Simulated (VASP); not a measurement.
Here is a VASP 6.6.1 calculation.

INCAR

```
PREC = Accurate ; ENCUT = 500
EDIFF = 1E-6 ; ISMEAR = 0
SIGMA = 0.01 ; LREAL = F
LASPH = T ; NELM = 200
ALGO = Normal ; ISIF = 2
LWAVE = F ; LCHARG = T
LNONCOLLINEAR = T ; MAGMOM = 0 0 0 0 0 0
LORBIT = 11 ; LSORBIT = T
GGA_COMPAT = F ; LORBMOM = T
LVHAR = T ; NBANDS = 32
```

File KPOINTS:

```
regular mesh
0
Gamma
  6 6 6
```

File POSCAR:

```
TlCl
1.0
    3.6938912584      0.0000000000      0.0000000000
    0.0000000000      3.6938912584      0.0000000000
    0.0000000000      0.0000000000      3.6938912584
Tl Cl
1 1
Direct
   -0.0027071723     -0.0027071723     -0.0027071723
    0.5000000000      0.5000000000      0.5000000000
```

Potentials or basis: VASP PAW LDA potentials, release 64 (Tl_d, Cl).

Launch:

```bash
$ cat potpaw_LDA.64/Tl_d/POTCAR potpaw_LDA.64/Cl/POTCAR > POTCAR
$ mpirun -np 1 vasp_ncl > vasp.out
```

**Question.** Predict the pressure.

**Answer.** -0.2 GPa.

**Question.** What does it give for the net moment?

**Answer.** 0.00 μB per cell.

**Question.** Estimate the largest force.

**Answer.** 0.007 eV/Å.

Forces on the atoms (eV/Å):
```
Tl   0.004  0.004  0.004
Cl  -0.004 -0.004 -0.004
```

Caveat: the cell differs from its parent crystal (-0.01, -0.01] A).

The LDA single point with spin-orbit coupling behind this (2 atoms in its input) took 85 s of wall time on one MPI rank of AMD EPYC 9R45 (Zen 5). The host was shared with other jobs.
